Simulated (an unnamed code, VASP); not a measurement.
**RuIF: VASP beside the unnamed code**

INCAR

```
ALGO     = Normal         # electronic algorithm
DIPOL    = 0.5 0.5 0.300
EDIFF    = 1E-6           # SCF threshold, eV
ENCUT    = 520            # plane-wave cutoff, eV
GGA      = PE             # functional
IDIPOL   = 3            
ISIF     = 2              # what is computed and relaxed
ISMEAR   = -1             # smearing method
LASPH    = T              # aspherical terms in the spheres
LCHARG   = F              # write CHGCAR
LDIPOL   = T            
LREAL    = F              # projectors in reciprocal space
LWAVE    = F              # write WAVECAR
NBANDS   = 21             # bands
NELM     = 60             # most SCF steps
PREC     = Accurate       # precision mode
SIGMA    = 0.02           # smearing width, eV
```

Contents of KPOINTS:

```
k-points
0
Gamma
  12 12 1
```

Contents of POSCAR:

```
RuIF
1.0
    3.6367727930      0.0000000000      0.0000000000
   -1.8183863965      3.1495376266      0.0000000000
    0.0000000000      0.0000000000     30.0073011232
Ru F I
1 1 1
Direct
    0.3333333333      0.6666666667      0.3002047089
    0.6666666667      0.3333333333      0.3444501701
    0.6666666667      0.3333333333      0.2551261406
```

Input for the unnamed code:

```yaml
crystal:
  lattice:
    - [3.636772793, 0.0, 0.0]
    - [-1.8183863965, 3.1495376266, 0.0]
    - [0.0, 0.0, 30.0073011232]
  atoms:
    - { symbol: Ru, position: [0.3333333333, 0.6666666667, 0.3002047089] }
    - { symbol: F, position: [0.6666666667, 0.3333333333, 0.3444501701] }
    - { symbol: I, position: [0.6666666667, 0.3333333333, 0.2551261406] }
  periodic: [true, true, false]
kpoints:
  mp_grid: { grid: [12, 12, 1] }
  band_path:
    path:
      - [0, 0, 0]
      - [0.5, 0, 0]
      - [0.3333333333333, 0.3333333333333, 0]
      - [0, 0, 0]
    npoints: 10
hamiltonian:
  xc: pbe
scf:
  occupations: { method: fermi_dirac, width: 0.02 }
  n_extra_bands: 4
output:
  forces: true
  stress: true
  eigenvalues: true
```

Alike in both runs: task single point; functional PBE; k mesh 12 × 12 × 1; occupations fermi-dirac, width 0.02 eV; no spin polarisation.

|  | VASP | unnamed code |
| --- | --- | --- |
| version | VASP 6.6.1 | unnamed code |
| potentials or method | VASP PAW PBE potentials, release 64 (Ru_pv, F, I) | plane waves, PAW |
| plane-wave cutoff (eV) | 520 | 420 |
| valence electrons in the cell | 28 | 40 |

The unnamed code gave:

| Item | Value |
| --- | --- |
| gap on the k mesh at the Fermi level (eV) | 0.83 |
| rms of the force components (eV/Å) | 0.089 |

Question: Estimate VASP's values.

Answer: gap on the k mesh at the Fermi level (eV): 0.83; rms of the force components (eV/Å): 0.082.

Atom by atom the forces differ by 0.014 eV/Å (rms over components). With one functional, cell and mesh, what is left measures potentials, basis and numerics. VASP's potentials hold 28 valence electrons a cell and the unnamed code's 40, so a difference there can come from the potentials and not from the codes.

Neither program's run includes spin-orbit coupling.

Run times:

- unnamed code: 6.8 s of wall time on 4 threads of an Arm Neoverse V2, started by `dft run input.yaml --threads 4 --pin off --max-ram 5529MiB --backend cpu --events-out ev --progress --plain --runs-dir out`.

Each run was timed once on a host shared with other jobs, which can slow it. A run may also have computed things that aren't shown. The unnamed code was a development build.
